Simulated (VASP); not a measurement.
# Ni3TeO6 in VASP: single point with r2SCAN+U

Aim: the single point of Ni3TeO6 with r2SCAN+U.

All numbers are computed with VASP 6.6.1; they aren't measurements. Logs are shortened: lines on timing, memory, paths and dates and some standing lists are left out, and cuts for length are marked.

### Step 1. The cell of the first run

The cell holds a slab with vacuum, 10 atoms: a = 5.132 Å, b = 5.117 Å, c = 16.118 Å, α = 90.00°, β = 90.00°, γ = 59.91°.

### Step 2. Single point, r2SCAN+U, collinear spin, ferrimagnetic start

The input, POSCAR:

```
Ni3TeO6
1.0
    5.1322000000      0.0000000000      0.0000000000
    2.5648940000      4.4271860000      0.0000000000
    0.0000000000      0.0000000000     16.1183650000
Te Ni O
1 3 6
Direct
    0.6456950000      0.6507320000      0.0494070000
    0.2959420000      0.3075940000      0.1638300000
    0.9760440000      0.9670940000      0.2047720000
    0.9903170000      0.9840760000      0.0267660000
    0.6090830000      0.9941240000      0.2606600000
    0.2872750000      0.6202690000      0.2590030000
    0.0198570000      0.3010000000      0.2631960000
    0.2918040000      0.9663290000      0.1110370000
    0.6665020000      0.2920240000      0.1122580000
    0.9576520000      0.6713380000      0.1133290000
```

The input, INCAR.step1:

```
ALGO = Normal
EDIFF = 1E-5
ENCUT = 580
GGA = PE
GGA_COMPAT = F
ISMEAR = -1
ISPIN = 2
KPAR = 4
LASPH = T
LCHARG = F
LDAU = T
LDAUJ = 0 0 0
LDAUL = -1 2 -1
LDAUTYPE = 2
LDAUU = 0 5.46 0
LMAXMIX = 4
LREAL = F
LWAVE = T
MAGMOM = 0 2 2 -2 0 0 0 0 0 0
NBANDS = 51
NELM = 200
NELMDL = -8
PREC = Accurate
SIGMA = 0.1
```

The input, INCAR.step2:

```
ALGO = Normal
EDIFF = 1E-6
ENCUT = 580
GGA_COMPAT = F
ISIF = 2
ISMEAR = -1
ISPIN = 2
ISTART = 1
KPAR = 4
LASPH = T
LCHARG = T
LDAU = T
LDAUJ = 0 0 0
LDAUL = -1 2 -1
LDAUPRINT = 1
LDAUTYPE = 2
LDAUU = 0 5.46 0
LMAXMIX = 4
LMIXTAU = T
LORBIT = 11
LREAL = F
LVHAR = T
LWAVE = F
MAGMOM = 0 2 2 -2 0 0 0 0 0 0
METAGGA = R2SCAN
NBANDS = 51
NELM = 200
PREC = Accurate
SIGMA = 0.1
```

The input, KPOINTS:

```
k-points
0
Gamma
  4 4 1
```

Potentials or basis: VASP PAW PBE potentials, release 64 (Te, Ni, O).

Launch:

```bash
$ cat potpaw_PBE.64/Te/POTCAR potpaw_PBE.64/Ni/POTCAR potpaw_PBE.64/O/POTCAR > POTCAR
$ cp INCAR.step1 INCAR
$ mpirun -np 4 vasp_std > vasp.out
$ cp INCAR.step2 INCAR
$ mpirun -np 4 vasp_std > vasp.out
```

OUTCAR:

```text
EDIFF = 1E-6
   ENCUT = 580
   ISIF = 2
   ISMEAR = -1
   ISPIN = 2
   ISTART = 1
   LASPH = T
   LORBIT = 11
   LREAL = F
   METAGGA = R2SCAN
   NELM = 200
   PREC = Accurate

 ion  position               nearest neighbor table
   1  0.646  0.651  0.049-  10 1.95   8 1.99   9 2.05   4 2.93   4 2.97   4 3.03
   2  0.296  0.308  0.164-   8 1.95  10 1.98   9 2.04   7 2.15   6 2.20   5 2.24   3 2.99   3 3.01

   3  0.976  0.967  0.205-   6 1.90   5 2.03   7 2.06  10 2.15   9 2.21   8 2.21   4 2.87   2 2.99
                             2 3.01
   4  0.990  0.984  0.027-   8 2.03   9 2.13  10 2.19   3 2.87   1 2.93   1 2.97   1 3.03
   5  0.609  0.994  0.261-   3 2.03   2 2.24
   6  0.287  0.620  0.259-   3 1.90   2 2.20
   7  0.020  0.301  0.263-   3 2.06   2 2.15
   8  0.292  0.966  0.111-   2 1.95   1 1.99   4 2.03   3 2.21
   9  0.667  0.292  0.112-   2 2.04   1 2.05   4 2.13   3 2.21
  10  0.958  0.671  0.113-   1 1.95   2 1.98   3 2.15   4 2.19

  LATTYP: Found a simple monoclinic cell.
 ALAT       =     5.1165082928
 B/A-ratio  =     3.1502665642
 C/A-ratio  =     1.0002364026
 COS(beta)  =    -0.4970473463

  Lattice vectors:

 A1 = (   2.5648940000,   4.4271860000,   0.0000000000)
 A2 = (   0.0000000000,   0.0000000000,  16.1183650000)
 A3 = (   2.5673060000,  -4.4271860000,   0.0000000000)

Analysis of symmetry for initial positions (statically):
=====================================================================
 Subroutine PRICEL returns:
 Original cell was already a primitive cell.

 Routine SETGRP: Setting up the symmetry group for a
 simple monoclinic supercell.

 Subroutine GETGRP returns: Found  1 space group operations
 (whereof  1 operations were pure point group operations)
 out of a pool of  4 trial point group operations.

The static configuration has the point symmetry C_1 .

Analysis of symmetry for dynamics (positions and initial velocities):
=====================================================================
 Subroutine PRICEL returns:
 Original cell was already a primitive cell.

 Routine SETGRP: Setting up the symmetry group for a
 simple monoclinic supercell.

 Subroutine GETGRP returns: Found  1 space group operations
 (whereof  1 operations were pure point group operations)
 out of a pool of  4 trial point group operations.

The dynamic configuration has the point symmetry C_1 .

Analysis of structural, dynamic, and magnetic symmetry:
=====================================================================
 Subroutine PRICEL returns:
 Original cell was already a primitive cell.

 Routine SETGRP: Setting up the symmetry group for a
 simple monoclinic supercell.

 Subroutine GETGRP returns: Found  1 space group operations
 (whereof  1 operations were pure point group operations)
 out of a pool of  4 trial point group operations.

The overall configuration has the point symmetry C_1 .

 Subroutine INISYM returns: Found  1 space group operations
 (whereof  1 operations are pure point group operations),
 and found     1 'primitive' translations

----------------------------------------------------------------------------------------

                                     Primitive cell

  volume of cell :     366.2287

  direct lattice vectors                    reciprocal lattice vectors
     5.132200000  0.000000000  0.000000000     0.194848213 -0.112885479  0.000000000
     2.564894000  4.427186000  0.000000000     0.000000000  0.225877115  0.000000000
     0.000000000  0.000000000 16.118365000     0.000000000  0.000000000  0.062041032

  length of vectors
     5.132200000  5.116508293 16.118365000     0.225186495  0.225877115  0.062041032

  position of ions in fractional coordinates (direct lattice)
     0.645695000  0.650732000  0.049407000
     0.295942000  0.307594000  0.163830000
[... 103 lines left out ...]
 LDA+U is selected, type is set to LDAUTYPE =  2
   angular momentum for each species LDAUL =    -1    2   -1
   U (eV)           for each species LDAUU =   0.0  5.5  0.0
   J (eV)           for each species LDAUJ =   0.0  0.0  0.0
   METAGGA = R2SCAN    functional components
   LHFCALC =     F    Hartree Fock is set to
   AEXX    =    0.0000 exact exchange contribution
   IVDW    =     0    specifies the selected vdW correction
   LEPSILON=     F    determine dielectric tensor
   LRPA    =     F    only Hartree local field effects (RPA)
 spin polarized calculation
  energy-cutoff  :      580.00
  volume of cell :      366.23
 maximum number of plane-waves:     11648
   NGX = 21   NGY = 21   NGZ = 63

atom =   2  type =  2  l = 2

 onsite density matrix

spin component  1
[... 83 lines left out ...]
  o =  0.0510  v = -0.0847 -0.1232  0.0575  0.8858  0.4355  0.0000  0.0000  0.0000  0.0000  0.0000      0.0000  0.0000  0.0000  0.0000  0.0000  0.0000  0.0000  0.0000  0.0000  0.0000
  o =  0.8888  v =  0.6047 -0.6579 -0.2338  0.1539 -0.3508  0.0000  0.0000  0.0000  0.0000  0.0000      0.0000  0.0000  0.0000  0.0000  0.0000  0.0000  0.0000  0.0000  0.0000  0.0000
  o =  0.9429  v =  0.0000  0.0000  0.0000  0.0000  0.0000 -0.5523  0.6042  0.1376 -0.2652  0.4907      0.0000  0.0000  0.0000  0.0000  0.0000  0.0000  0.0000  0.0000  0.0000  0.0000
  o =  0.9504  v = -0.3961  0.2333 -0.5724  0.3248 -0.5963  0.0000  0.0000  0.0000  0.0000  0.0000      0.0000  0.0000  0.0000  0.0000  0.0000  0.0000  0.0000  0.0000  0.0000  0.0000
  o =  0.9554  v =  0.0000  0.0000  0.0000  0.0000  0.0000  0.7583  0.2735  0.1232  0.1449  0.5604      0.0000  0.0000  0.0000  0.0000  0.0000  0.0000  0.0000  0.0000  0.0000  0.0000
  o =  0.9600  v =  0.6447  0.6275 -0.3745  0.0681  0.2139  0.0000  0.0000  0.0000  0.0000  0.0000      0.0000  0.0000  0.0000  0.0000  0.0000  0.0000  0.0000  0.0000  0.0000  0.0000
  o =  0.9612  v =  0.0000  0.0000  0.0000  0.0000  0.0000  0.0600  0.5963 -0.6672  0.3178 -0.3078      0.0000  0.0000  0.0000  0.0000  0.0000  0.0000  0.0000  0.0000  0.0000  0.0000
  o =  0.9656  v = -0.2338 -0.3222 -0.6885 -0.2854  0.5348  0.0000  0.0000  0.0000  0.0000  0.0000      0.0000  0.0000  0.0000  0.0000  0.0000  0.0000  0.0000  0.0000  0.0000  0.0000
  o =  0.9662  v =  0.0000  0.0000  0.0000  0.0000  0.0000 -0.0480 -0.4002 -0.7207 -0.2782  0.4906      0.0000  0.0000  0.0000  0.0000  0.0000  0.0000  0.0000  0.0000  0.0000  0.0000
  o =  0.9807  v =  0.0000  0.0000  0.0000  0.0000  0.0000  0.3379  0.2109 -0.0353 -0.8546 -0.3313      0.0000  0.0000  0.0000  0.0000  0.0000  0.0000  0.0000  0.0000  0.0000  0.0000

 number of electron      72.0000003 magnetization       2.2457101

 Free energy of the ion-electron system (eV)
  ---------------------------------------------------
  ext. energy  EPLUGINS =         0.00000000
  ---------------------------------------------------
  free energy    TOTEN  =       -92.61513297 eV

  energy without entropy =      -92.44991452  energy(sigma->0) =      -92.53252374

 E-fermi :  -2.2791     XC(G=0):  -4.4884

 val. band max:       -2.3085324900   @ k =   0.2500   0.2500   0.0000
 cond. band min:      -2.2659339743   @ k =   0.5000   0.0000   0.0000
 fundamental gap:      0.0425985156
 Fermi energy:        -2.2790665646

 spin component 1

 k-point     1 :       0.0000    0.0000    0.0000
  band No.  band energies     occupation
      1     -23.9969      1.00000
      2     -22.6865      1.00000
      3     -22.1972      1.00000
      4     -20.6487      1.00000
      5     -19.7073      1.00000
      6     -18.0728      1.00000
[... 499 lines left out ...]
     47       5.0483      0.00000
     48       5.4553      0.00000
 Fermi energy:        -2.2790665646

 spin component 2

 k-point     1 :       0.0000    0.0000    0.0000
  band No.  band energies     occupation
      1     -23.9949      1.00000
      2     -22.6373      1.00000
      3     -22.2097      1.00000
      4     -20.5962      1.00000
      5     -19.7414      1.00000
      6     -18.0419      1.00000
[... 499 lines left out ...]
     47       4.9462      0.00000
     48       5.2151      0.00000
 [bands above 48 left out]

------------------------ aborting loop because EDIFF is reached ----------------------------------------

  FORCE on cell =-STRESS in cart. coord.  units (eV):
  Direction    XX          YY          ZZ          XY          YZ          ZX
  --------------------------------------------------------------------------------------
  -------------------------------------------------------------------------------------
  Total       -5.5841300     -5.5238951     -8.7283843     -1.0983261      0.5932476      1.3011754
  in kB      -24.4294550    -24.1659393    -38.1849401     -4.8049576      2.5953398      5.6923828
  external PRESSURE =     -28.9267781 kB  Pullay stress =       0.0000000 kB

 VOLUME and BASIS-vectors are now :
 -----------------------------------------------------------------------------
  energy-cutoff  :      580.00
  volume of cell :      366.23
      direct lattice vectors                 reciprocal lattice vectors
     5.132200000  0.000000000  0.000000000     0.194848213 -0.112885479  0.000000000
     2.564894000  4.427186000  0.000000000     0.000000000  0.225877115  0.000000000
     0.000000000  0.000000000 16.118365000     0.000000000  0.000000000  0.062041032

 POSITION                                       TOTAL-FORCE (eV/Angst)
 -----------------------------------------------------------------------------------
      4.98289      2.88091      0.79636        -0.490544     -0.931647      2.310997
      2.30778      1.36178      2.64067         0.507005     -0.060446      3.585754
      7.48975      4.28151      3.30059        -0.156331      0.667242      1.531682
      7.60656      4.35669      0.43142        -0.178150      0.406961      0.875863
      5.67576      4.40117      4.20141         0.499915      0.553933     -1.395883
      3.06528      2.74605      4.17470        -0.410317     -0.273958     -1.210974
      0.87394      1.33258      4.24229         0.070750     -0.585101     -1.522096
      3.97613      4.27812      1.78973         0.577845     -1.001209     -1.331104
      4.16963      1.29284      1.80942         0.495943      1.494504     -1.566401
      6.63677      2.97214      1.82668        -0.916114     -0.270277     -1.277837
 -----------------------------------------------------------------------------------
    total drift:                                0.000197      0.004626     -0.011072

  FREE ENERGIE OF THE ION-ELECTRON SYSTEM (eV)
  ---------------------------------------------------
  free  energy   TOTEN  =       -92.6151329656 eV

  energy  without entropy=      -92.4499145158  energy(sigma->0) =      -92.53252374

 total charge

# of ion       s       p       d       tot
------------------------------------------
    1        1.381   1.582   0.210   3.173
    2        0.343   0.427   8.142   8.912
    3        0.362   0.430   8.123   8.915
    4        0.285   0.246   8.595   9.126
    5        1.600   3.145   0.000   4.744
    6        1.600   3.165   0.000   4.765
    7        1.601   3.142   0.000   4.742
    8        1.580   3.449   0.000   5.029
    9        1.582   3.389   0.000   4.970
   10        1.582   3.443   0.000   5.025
--------------------------------------------------
tot         11.915  22.417  25.071  59.403

 magnetization (x)

# of ion       s       p       d       tot
------------------------------------------
    1       -0.001   0.014  -0.005   0.008
    2        0.014   0.007   1.759   1.780
    3        0.013   0.020   1.757   1.791
    4       -0.045  -0.025  -0.990  -1.059
    5       -0.010  -0.803   0.000  -0.812
    6        0.002  -0.027   0.000  -0.026
    7        0.015   0.764   0.000   0.779
    8        0.004   0.013   0.000   0.017
    9        0.004  -0.035   0.000  -0.031
   10        0.005  -0.021   0.000  -0.016
--------------------------------------------------
tot          0.002  -0.092   2.521   2.430
```

Wall time 15 min (4 MPI ranks of Intel Xeon 6975P-C (Granite Rapids), shared host); peak memory 1 GiB.

Results:

| Item | Value |
| --- | --- |
| Free energy | -92.6151 eV |
| Largest force | 3.622 eV/Å |
| Net moment | 2.25 μB per cell |
| Site moments | Te +0.01; Ni +1.78, +1.79, -1.06; O -0.81, -0.03, +0.78, +0.02, -0.02 (each value once) μB |
| Valence electrons inside the program's atomic spheres | Te 3.17; Ni 8.91, 9.13 (each value once); O 4.74, 4.76, 5.03, 4.97 (each value once) |

Forces in eV/Å, atoms in the order of the input:
```
Te  -0.491 -0.932  2.311
Ni   0.507 -0.060  3.586
Ni  -0.156  0.667  1.532
Ni  -0.178  0.407  0.876
O    0.500  0.554 -1.396
O   -0.410 -0.274 -1.211
O    0.071 -0.585 -1.522
O    0.578 -1.001 -1.331
O    0.496  1.495 -1.566
O   -0.916 -0.270 -1.278
```

Eigenvalues of the final occupation matrices:
```csv
site,spin,trace,eigenvalues
site 2 d,1,4.96,0.98 0.98 0.98 1.00 1.02
site 2 d,2,3.20,0.13 0.15 0.97 0.98 0.98
site 3 d,1,4.95,0.97 0.97 0.99 1.01 1.02
site 3 d,2,3.19,0.12 0.16 0.96 0.97 0.98
site 4 d,1,3.82,0.05 0.89 0.95 0.96 0.97
site 4 d,2,4.81,0.94 0.96 0.96 0.97 0.98
```

Caveat: there is no dipole correction, which matters where the two faces differ; the PAW data sets were made with another functional, which shifts forces and pressure a little; spin-orbit coupling is left out, which moves the levels of the heavy elements. The state reached can hang on the start; a lower one may exist.
